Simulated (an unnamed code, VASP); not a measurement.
One calculation of Sb, two programs

```
Sb
1.0
     5.16803    0.00000    0.00000
    -2.58401    4.47564    0.00000
     0.00000    0.00000    6.23312
Sb
4
Direct
  0.33333 0.66667 0.49140
  0.66667 0.33333 0.99140
  0.66667 0.33333 0.50860
  0.33333 0.66667 0.00860
```

Alike in both runs: functional PBEsol; k mesh 6 × 6 × 4; occupations gaussian, width 0.1 eV; no spin polarisation.

The unnamed code relaxed the structure, and its values are those at the end. VASP's run is a single point on that final structure, the one shown.

|  | VASP | unnamed code |
| --- | --- | --- |
| version | VASP 6.6.1 | unnamed code |
| potentials or method | VASP PAW PBE potentials, release 64 (Sb) | scalar-relativistic, plane waves, PAW |
| plane-wave cutoff (eV) | 520 | 420 |
| valence electrons in the cell | 20 | 60 |

VASP gave:

| Property | Result |
| --- | --- |
| gap on the k mesh at the Fermi level (eV) | none |
| pressure (GPa) | 0.1 |
| rms of the force components (eV/Å) | 0.008 |

Question: What did the unnamed code give for the same quantities?

Answer: gap on the k mesh at the Fermi level (eV): none; pressure (GPa): 0.0; rms of the force components (eV/Å): 0.001.

VASP's potentials were made for PBE, not for PBEsol. A gap of «none» marks a metal or a gap that the smearing closes. VASP's potentials hold 20 valence electrons a cell and the unnamed code's 60, so a difference there can come from the potentials and not from the codes.

Spin-orbit coupling is off throughout.
